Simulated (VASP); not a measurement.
# MgPb2N2 (P-3m1) in VASP: further runs, part 2 of 2

VASP 6.6.1.

## 5. Single point, PBE

File INCAR:

```
  ALGO = Normal
  EDIFF = 1E-6
  ENCUT = 600
  GGA = PE
  GGA_COMPAT = F
  ISIF = 2
  ISMEAR = 0
  LASPH = T
  LCHARG = F
  LREAL = F
  LWAVE = F
  NBANDS = 28
  NELM = 120
  PREC = Accurate
  SIGMA = 0.1
```

File KPOINTS:

```
k-points
0
Gamma
  6 6 2
```

File POSCAR:

```
MgPb2N2
1.0
    3.3917442120      0.0000000000      0.0000000000
   -1.6958721060      2.9373366507      0.0000000000
    0.0000000000      0.0000000000      9.2349600287
Mg Pb N
1 2 2
Direct
    0.2160000000      0.3280000000      0.2430000000
    0.8826666667      0.6613333333      0.5295500000
    0.5493333333      0.9946666667      0.9564500000
    0.8826666667      0.6613333333      1.1048210000
    0.5493333333      0.9946666667      0.3811790000
```

Potentials or basis: VASP PAW PBE potentials, release 64 (Mg, Pb_d, N).

Started as:

```
$ cat potpaw_PBE.64/Mg/POTCAR potpaw_PBE.64/Pb_d/POTCAR potpaw_PBE.64/N/POTCAR > POTCAR
$ mpirun -np 1 vasp_std > vasp.out
```

OUTCAR:

```text
EDIFF = 1E-6
   ENCUT = 600
   GGA = PE
   ISIF = 2
   ISMEAR = 0
   LASPH = T
   LREAL = F
   NELM = 120
   PREC = Accurate

 ion  position               nearest neighbor table
   1  0.216  0.328  0.243-   4 2.34   5 2.34   5 2.34   4 2.34   4 2.34   5 2.34   2 3.29   3 3.29
                             2 3.29   3 3.29   2 3.29   3 3.29
   2  0.883  0.661  0.530-   5 2.39   5 2.39   5 2.39   1 3.29   1 3.29   1 3.29
   3  0.549  0.995  0.956-   4 2.39   4 2.39   4 2.39   1 3.29   1 3.29   1 3.29
   4  0.883  0.661  0.105-   1 2.34   1 2.34   1 2.34   3 2.39   3 2.39   3 2.39
   5  0.549  0.995  0.381-   1 2.34   1 2.34   1 2.34   2 2.39   2 2.39   2 2.39

  LATTYP: Found a hexagonal cell.
 ALAT       =     3.3917442120
 C/A-ratio  =     2.7227760855

  Lattice vectors:

 A1 = (   3.3917442120,   0.0000000000,   0.0000000000)
 A2 = (  -1.6958721060,   2.9373366507,   0.0000000000)
 A3 = (   0.0000000000,   0.0000000000,   9.2349600287)

Analysis of symmetry for initial positions (statically):
=====================================================================
 Subroutine PRICEL returns:
 Original cell was already a primitive cell.

 Routine SETGRP: Setting up the symmetry group for a
 hexagonal supercell.

 Subroutine GETGRP returns: Found 12 space group operations
 (whereof  1 operations were pure point group operations)
 out of a pool of 24 trial point group operations.

The static configuration has the point symmetry C_1 .
 The point group associated with its full space group is D_3d.

Analysis of symmetry for dynamics (positions and initial velocities):
=====================================================================
 Subroutine PRICEL returns:
 Original cell was already a primitive cell.

 Routine SETGRP: Setting up the symmetry group for a
 hexagonal supercell.

 Subroutine GETGRP returns: Found 12 space group operations
 (whereof  1 operations were pure point group operations)
 out of a pool of 24 trial point group operations.

[... 116 lines left out ...]
     AMIX_MAG =   1.60;   BMIX_MAG =  1.00
  volume/ion in A,a.u.               =      18.40       124.18
  Fermi-wavevector in a.u.,A,eV,Ry     =   1.240198  2.343634 20.926986  1.538090
  Thomas-Fermi vector in A             =   2.374649
   LORBIT       =      0    0 simple, 1 ext, 2 COOP (PROOUT), +10 PAW based schemes
   GGA     = PE    functional components
   LHFCALC =     F    Hartree Fock is set to
   AEXX    =    0.0000 exact exchange contribution
   IVDW    =     0    specifies the selected vdW correction
   LEPSILON=     F    determine dielectric tensor
   LRPA    =     F    only Hartree local field effects (RPA)
 non-spin polarized calculation
 Gauss-broadening in eV      SIGMA  =   0.10
  energy-cutoff  :      600.00
  volume of cell :       92.01
 maximum number of plane-waves:      3086
 NGX is ok and might be reduce to    28

 number of electron      40.0000001 magnetization

 Free energy of the ion-electron system (eV)
  ---------------------------------------------------
  ext. energy  EPLUGINS =         0.00000000
  ---------------------------------------------------
  free energy    TOTEN  =       -25.02845978 eV

  energy without entropy =      -25.02845965  energy(sigma->0) =      -25.02845972

 E-fermi :   6.0458     XC(G=0): -10.0937

 val. band max:        5.7386920944   @ k =   0.0000   0.0000   0.0000
 cond. band min:       6.3533822618   @ k =   0.0000   0.0000   0.0000
 fundamental gap:      0.6146901674
 Fermi energy:         6.0457647402

 k-point     1 :       0.0000    0.0000    0.0000
  band No.  band energies     occupation
      1     -10.8717      2.00000
      2     -10.8717      2.00000
      3     -10.8710      2.00000
      4     -10.8710      2.00000
      5     -10.8475      2.00000
      6     -10.8419      2.00000
[... 423 lines left out ...]
     27      13.3601      0.00000
     28      13.5968      0.00000

------------------------ aborting loop because EDIFF is reached ----------------------------------------

  FORCE on cell =-STRESS in cart. coord.  units (eV):
  Direction    XX          YY          ZZ          XY          YZ          ZX
  --------------------------------------------------------------------------------------
  -------------------------------------------------------------------------------------
  Total       -0.1846661     -0.1846661     -0.1231497     -0.0000000     -0.0000000     -0.0000000
  in kB       -3.2157769     -3.2157769     -2.1445300     -0.0000000     -0.0000000     -0.0000000
  external PRESSURE =      -2.8586946 kB  Pullay stress =       0.0000000 kB

 VOLUME and BASIS-vectors are now :
 -----------------------------------------------------------------------------
  energy-cutoff  :      600.00
  volume of cell :       92.01
      direct lattice vectors                 reciprocal lattice vectors
     3.391744212  0.000000000  0.000000000     0.294833554  0.170222232  0.000000000
    -1.695872106  2.937336651  0.000000000     0.000000000  0.340444463  0.000000000
     0.000000000  0.000000000  9.234960029     0.000000000  0.000000000  0.108284172

 POSITION                                       TOTAL-FORCE (eV/Angst)
 -----------------------------------------------------------------------------------
      0.17637      0.96345      2.24410        -0.000000     -0.000000      0.000000
      1.87224      1.94256      4.89037        -0.000000     -0.000000     -0.033483
      0.17637      2.92167      8.83278         0.000000     -0.000000      0.033483
      1.87224      1.94256      0.96802         0.000000      0.000000     -0.021335
      0.17637      2.92167      3.52017        -0.000000     -0.000000      0.021335
 -----------------------------------------------------------------------------------
    total drift:                                0.000002     -0.000009     -0.000021

  FREE ENERGIE OF THE ION-ELECTRON SYSTEM (eV)
  ---------------------------------------------------
  free  energy   TOTEN  =       -25.0284597818 eV

  energy  without entropy=      -25.0284596530  energy(sigma->0) =      -25.02845972
```

OSZICAR:

```text
N       E                     dE             d eps       ncg     rms          rms(c)
DAV:   1     0.461368115758E+03    0.46137E+03   -0.20991E+04   784   0.179E+03
DAV:   2     0.343716969416E+02   -0.42700E+03   -0.41181E+03   796   0.458E+02
DAV:   3    -0.272137245131E+02   -0.61585E+02   -0.59169E+02  1056   0.181E+02
DAV:   4    -0.306453958374E+02   -0.34317E+01   -0.34141E+01   984   0.429E+01
DAV:   5    -0.307457653181E+02   -0.10037E+00   -0.10029E+00   980   0.811E+00    0.126E+01
DAV:   6    -0.253215282553E+02    0.54242E+01   -0.36144E+01  1324   0.529E+01    0.587E+00
DAV:   7    -0.250679502069E+02    0.25358E+00   -0.58054E+00   868   0.133E+01    0.328E+00
DAV:   8    -0.250636427675E+02    0.43074E-02   -0.46634E-01   984   0.382E+00    0.199E+00
DAV:   9    -0.250321524199E+02    0.31490E-01   -0.98497E-02  1052   0.225E+00    0.597E-01
DAV:  10    -0.250286695756E+02    0.34828E-02   -0.44247E-02  1252   0.146E+00    0.206E-01
DAV:  11    -0.250284716394E+02    0.19794E-03   -0.68175E-03  1036   0.513E-01    0.895E-02
DAV:  12    -0.250285215701E+02   -0.49931E-04   -0.12152E-03  1196   0.229E-01    0.627E-02
DAV:  13    -0.250284592955E+02    0.62275E-04   -0.24138E-04  1136   0.120E-01    0.266E-02
DAV:  14    -0.250284595518E+02   -0.25630E-06   -0.63303E-05   896   0.376E-02    0.456E-03
DAV:  15    -0.250284597818E+02   -0.22993E-06   -0.19356E-06   724   0.124E-02
   1 F= -.25028460E+02 E0= -.25028460E+02  d E =-.128758E-06
```

stdout:

```text
POSCAR found type information on POSCAR MgPbN
 POSCAR found :  3 types and       5 ions
 scaLAPACK will be used
 LDA part: xc-table for (Slater+PW92), standard interpolation
 POSCAR, INCAR and KPOINTS ok, starting setup
 FFT: planning ... GRIDC
 FFT: planning ... GRID_SOFT
 FFT: planning ... GRID
 WAVECAR not read
 entering main loop
```

Run time: 45 s. Hardware: 1 thread of Intel Xeon (Emerald Rapids), shared host; peak memory 0.25 GiB.

Results:

```
Free energy            : -25.0285 eV
Pressure               : -0.3 GPa
Largest force          : 0.033 eV/Å
Band gap on the k mesh : 0.61 eV
```

Forces in eV/Å, atoms in the order of the input:
```
Mg   0.000  0.000  0.000
Pb   0.000  0.000 -0.033
Pb   0.000  0.000  0.033
N    0.000  0.000 -0.021
N    0.000  0.000  0.021
```

Levels at points of the mesh, in eV from the valence-band top:
| k point | band 16 | band 17 | band 18 | band 19 | band 20 | band 21 | band 22 | band 23 | band 24 | band 25 |
| --- | --- | --- | --- | --- | --- | --- | --- | --- | --- | --- |
| (0.00, 0.00, 0.00) | -0.96 | -0.96 | -0.64 | -0.64 | 0.00 | 0.61 | 2.76 | 7.10 | 7.74 | 7.74 |
| (0.50, 0.00, 0.00) | -3.26 | -2.43 | -2.02 | -1.56 | -1.25 | 0.93 | 1.50 | 4.00 | 4.85 | 5.83 |
| (0.00, 0.00, 0.50) | -1.20 | -0.96 | -0.96 | -0.64 | -0.64 | 1.69 | 2.52 | 7.03 | 7.60 | 7.60 |
| (0.50, 0.00, 0.50) | -3.49 | -2.42 | -2.01 | -1.58 | -1.32 | 0.67 | 2.09 | 3.40 | 5.74 | 6.08 |

Caveat: spin-orbit coupling is left out, which moves the levels of the heavy elements. A k mesh can miss the band edges.

## 6. Single point, RPBE

File INCAR:

```
SYSTEM = MgPb2N2
PREC = Accurate
ENCUT = 600
EDIFF = 1E-6
ISMEAR = 0
SIGMA = 0.01
LREAL = .FALSE.
LASPH = .TRUE.
NELM = 120
ALGO = Normal
ISIF = 2
LWAVE = .FALSE.
LCHARG = .TRUE.
GGA = RP
LELF = .TRUE.
LVHAR = .TRUE.
NBANDS = 28
ISYM = 0
GGA_COMPAT = .FALSE.
```

File KPOINTS:

```
regular mesh
0
G
  1 7 1
  0 0 0
```

File POSCAR:

```
MgPb2N2
1.0
    3.3917442120      0.0000000000      0.0000000000
   -1.6958721060      2.9373366507      0.0000000000
    0.0000000000      0.0000000000      9.2349600287
Mg Pb N
1 2 2
Direct
    0.0000000000      0.0000000000      0.0000000000
    0.6666666667      0.3333333333      0.2865500000
    0.3333333333      0.6666666667      0.7134500000
    0.6666666667      0.3333333333      0.8618210000
    0.3333333333      0.6666666667      0.1381790000
```

Potentials or basis: VASP PAW PBE potentials, release 64 (Mg, Pb_d, N).

Started as:

```
$ cat potpaw_PBE.64/Mg/POTCAR potpaw_PBE.64/Pb_d/POTCAR potpaw_PBE.64/N/POTCAR > POTCAR
$ mpirun -np 1 vasp_std > vasp.out
```

Run time: 24 s. Hardware: 1 thread of AMD EPYC (Zen 3), shared host; peak memory 0.21 GiB.

Results (log left out):

| Property | Result |
| --- | --- |
| Free energy | -20.8559 eV |
| Pressure | -0.4 GPa |
| Largest force | 1.365 eV/Å |
| Band gap on the k mesh | 0.36 eV |

Forces on the atoms (eV/Å):
```
Mg   0.000  0.000  0.000
Pb   0.000 -0.876  1.047
Pb   0.000  0.876 -1.047
N    0.000 -0.894  0.861
N    0.000  0.893 -0.861
```

Stress tensor (GPa, compression positive):
```
-22.75   0.00   0.00
  0.00  11.90  -4.79
  0.00  -4.79   9.66
```

Levels at points of the mesh, in eV from the valence-band top:
```tsv
k point	band 17	band 18	band 19	band 20	band 21	band 22	band 23	band 24
(0.00, 0.00, 0.00)	-0.72	-0.57	-0.39	0.00	0.36	2.54	7.00	7.13
```

Caveat: the k points lie up to 1.86 Å⁻¹ apart, too coarse for converged energies, forces and pressures; the PAW data sets were made with another functional, which shifts forces and pressure a little; spin-orbit coupling is left out, which moves the levels of the heavy elements.

## 7. The runs side by side

| level | k mesh | smearing | gap on the mesh (eV) | pressure (GPa) | largest force (eV/Å) |
| --- | --- | --- | --- | --- | --- |
| BLYP | 6 × 6 × 2 | gaussian 0.1 eV | 0.76 | 3.6 | 0.22 |
| PBE | 6 × 6 × 2 | methfessel-paxton 0.22 eV | 0.61 | -0.3 | 0.03 |
| PBE | 6 × 6 × 2 | gaussian 0.1 eV | 0.61 | -0.3 | 0.03 |
| RPBE | 1 × 7 × 1 | gaussian 0.01 eV | 0.36 | -0.4 | 1.37 |

Alike in all rows: task single point; potentials or basis VASP PAW PBE potentials, release 64 (Mg, Pb_d, N); no spin polarisation; cell as given; cutoff (eV) 600.

Caveats: some runs use coarse meshes; spin-orbit coupling is left out, which moves the levels of the heavy elements; the PAW data sets were made with another functional, which shifts forces and pressure a little (at least some runs); the cell stands under pressure (at least some runs).

Absolute energies hang on the potentials; compare differences alone.
